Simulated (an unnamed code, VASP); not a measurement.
## Two plane-wave programs on TlCl

File INCAR:

```
  PREC = Accurate
  ENCUT = 500
  EDIFF = 1E-6
  ISMEAR = 0
  SIGMA = 0.01
  LREAL = F
  LASPH = T
  NELM = 120
  ALGO = Normal
  ISIF = 2
  LWAVE = F
  LCHARG = F
  GGA = PE
  NBANDS = 17
  GGA_COMPAT = F
```

Contents of KPOINTS:

```
Automatic mesh
0
Gamma
  4 4 4
```

POSCAR

```
TlCl
1.0
    3.8745287300      0.0000000000      0.0000000000
    0.0000000000      3.8745287300      0.0000000000
    0.0000000000      0.0000000000      3.8745287300
Tl Cl
1 1
Direct
    0.0000000000      0.0000000000      0.0000000000
    0.5000000000      0.5000000000      0.5000000000
```

Input for the unnamed code:

```yaml
crystal:
  lattice:
    - [3.87452873, 0.0, 0.0]
    - [0.0, 3.87452873, 0.0]
    - [0.0, 0.0, 3.87452873]
  atoms:
    - { symbol: Tl, position: [0.0, 0.0, 0.0] }
    - { symbol: Cl, position: [0.5, 0.5, 0.5] }
basis:
  precision: f64
  xc_grid: 2
  ecutwfc: 700
  ecutrho_ratio: 4
kpoints:
  mp_grid: { grid: [4, 4, 4], shift: [0, 0, 0] }
hamiltonian:
  xc: pbe
  dispersion: none
  pseudopotentials:
    kind: paw
    paw:
      Cl: "pseudopotentials/Cl.paw"
      Tl: "pseudopotentials/Tl.paw"
magnetization:
  spin_polarized: false
scf:
  lower_state_search: "off"
  max_iter: 200
  occupations: { method: fixed }
  convergence: { dr2_threshold: "1e-10 eV" }
output:
  forces: true
  stress: true
  eigenvalues: true
```

Alike in both runs: task single point; functional PBE; k mesh 4 × 4 × 4; no spin polarisation.

|  | VASP | unnamed code |
| --- | --- | --- |
| version | VASP 6.6.1 | unnamed-code-dev |
| potentials or method | VASP PAW PBE potentials, release 64 (Tl_d, Cl), cutoff 500 eV | hard PAW set made for 700 eV |
| occupations | gaussian, width 0.01 eV | fixed |

```csv
,VASP,unnamed code,unnamed code less VASP
gap on the k mesh at the Fermi level (eV),2.15,2.15,0.000
```

Neither program's run includes spin-orbit coupling.
